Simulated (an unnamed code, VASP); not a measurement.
## One calculation of In4BiSb3, two programs

Contents of INCAR:

```
PREC = Accurate
ENCUT = 520
EDIFF = 1E-6
ISMEAR = -1
SIGMA = 0.02
LREAL = False
LASPH = True
NELM = 100
ALGO = Normal
ISIF = 2
LWAVE = False
LCHARG = False
GGA = PE
NBANDS = 51
```

Contents of KPOINTS:

```
regular mesh
0
Gamma
  4 4 4
```

File POSCAR:

```
In4BiSb3
1.0
    4.7815530759      0.0000000000      0.0000000000
    0.0000000000      4.7808702359      6.7452340974
    0.0000000000     -4.7808702359      6.7452340974
Sb Bi In
3 1 4
Direct
    0.0000000000     -0.0001885286     -0.0001885286
    0.5000000000     -0.0005235520      0.5005362494
    0.5000000000      0.5005362494     -0.0005235520
    0.0000000000      0.5003612896      0.5003612896
    0.5000000000      0.8752379563      0.8752379563
    0.0000000000      0.8804833923      0.3728202550
    0.0000000000      0.3728202550      0.8804833923
    0.5000000000      0.3712729380      0.3712729380
```

Input for the unnamed code:

```yaml
crystal:
  lattice:
    - [4.7815530759, 0.0, 0.0]
    - [0.0, 4.7808702359, 6.7452340974]
    - [0.0, -4.7808702359, 6.7452340974]
  atoms:
    - { symbol: Sb, position: [0.0, -0.0001885286, -0.0001885286] }
    - { symbol: Sb, position: [0.5, -0.000523552, 0.5005362494] }
    - { symbol: Sb, position: [0.5, 0.5005362494, -0.000523552] }
    - { symbol: Bi, position: [0.0, 0.5003612896, 0.5003612896] }
    - { symbol: In, position: [0.5, 0.8752379563, 0.8752379563] }
    - { symbol: In, position: [0.0, 0.8804833923, 0.372820255] }
    - { symbol: In, position: [0.0, 0.372820255, 0.8804833923] }
    - { symbol: In, position: [0.5, 0.371272938, 0.371272938] }
kpoints:
  mp_grid: { grid: [4, 4, 4] }
hamiltonian:
  xc: pbe
scf:
  occupations: { method: fermi_dirac, width: 0.02 }
  n_extra_bands: 6
output:
  forces: true
  stress: true
  eigenvalues: true
```

Alike in both runs: task single point; functional PBE; k mesh 4 × 4 × 4; occupations fermi-dirac, width 0.02 eV; no spin polarisation.

```csv
,VASP,unnamed code
version,VASP 6.6.1,unnamed code
potentials or method,"VASP PAW PBE potentials, release 64 (Sb, Bi_d, In_d)","plane waves, PAW"
plane-wave cutoff (eV),520,420
valence electrons in the cell,82,112
```

|  | VASP | unnamed code | unnamed code less VASP |
| --- | --- | --- | --- |
| pressure (GPa) | -0.9 | -0.9 | +0.02 |
| traceless stress, the component that is largest in VASP (GPa) | 0.23 | 0.23 | -0.001 |
| rms of the force components (eV/Å) | 0.003 | 0.003 | +0.0003 |

Atom by atom the forces differ by 0.000 eV/Å (rms over components). With one functional, cell and mesh, what is left measures potentials, basis and numerics. VASP's potentials hold 82 valence electrons a cell and the unnamed code's 112, so a difference there can come from the potentials and not from the codes.

Neither program's run includes spin-orbit coupling.

How long it took:

- unnamed code: 16 s of wall time on 2 threads of an Arm Neoverse V2, started by `dft run input.yaml --threads 2 --pin off --max-ram 3686MiB --backend cpu --events-out ev --progress --plain --runs-dir out`.

Each time is that of a single run on a shared host, so it is rough. A time includes anything else that the run computed. The unnamed code was a development build. These times show the scale of the cost.
